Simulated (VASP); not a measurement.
Al3Co2Ru: single point with PBE

Al3Co2Ru:

```
CELL_PARAMETERS angstrom
4.10994 0.00000 0.00000
-2.05497 3.55931 0.00000
0.00000 0.00000 5.04615
ATOMIC_POSITIONS crystal
Al 0.33333 0.66667 0.32539
Al 0.66667 0.33333 0.67461
Al 0.00000 0.00000 0.00000
Co 0.33333 0.66667 0.83671
Co 0.66667 0.33333 0.16329
Ru 0.00000 0.00000 0.50000
```

```json
{"Program": "VASP 6.6.1", "Task": "single point", "Functional": "PBE", "Potentials or basis": "VASP PAW PBE potentials, release 64 (Al, Co, Ru_pv)", "Cutoff": "520 eV", "k mesh": "12 × 12 × 8", "Occupations": "gaussian, width 0.1 eV", "Spin": "no spin polarisation"}
```

| Property | Result |
| --- | --- |
| Pressure | 0.0 GPa |
| Largest force | 0.007 eV/Å |
| Band gap on the k mesh | zero (an odd number of electrons rules out a gap without spin polarisation) |

Forces on the atoms (eV/Å):
```
Al   0.000  0.000  0.000
Al   0.000  0.000  0.000
Al   0.000  0.000  0.000
Co   0.000  0.000 -0.007
Co   0.000  0.000  0.007
Ru   0.000  0.000  0.000
```

Levels at points of the mesh, in eV from the Fermi level:
```csv
k point,band 19,band 20,band 21,band 22,band 23,band 24
"(0.00, 0.00, 0.00)",-0.35,-0.35,-0.31,3.26,3.26,3.95
"(0.50, 0.00, 0.00)",-1.05,-0.83,-0.81,0.42,1.46,2.28
"(0.00, 0.00, 0.50)",0.44,0.44,2.88,2.88,3.09,3.56
"(0.50, 0.00, 0.50)",-0.94,-0.85,-0.22,0.96,1.77,2.49
```

Run time: 10 min on 1 thread of AMD EPYC 7R43 64-Core Processor (Zen 3), with other jobs on the host, peak memory 0.36 GiB.

Caveat: the run has no spin polarisation. Spin polarisation is off, so any magnetic state and its effect on volume and gap are missing.
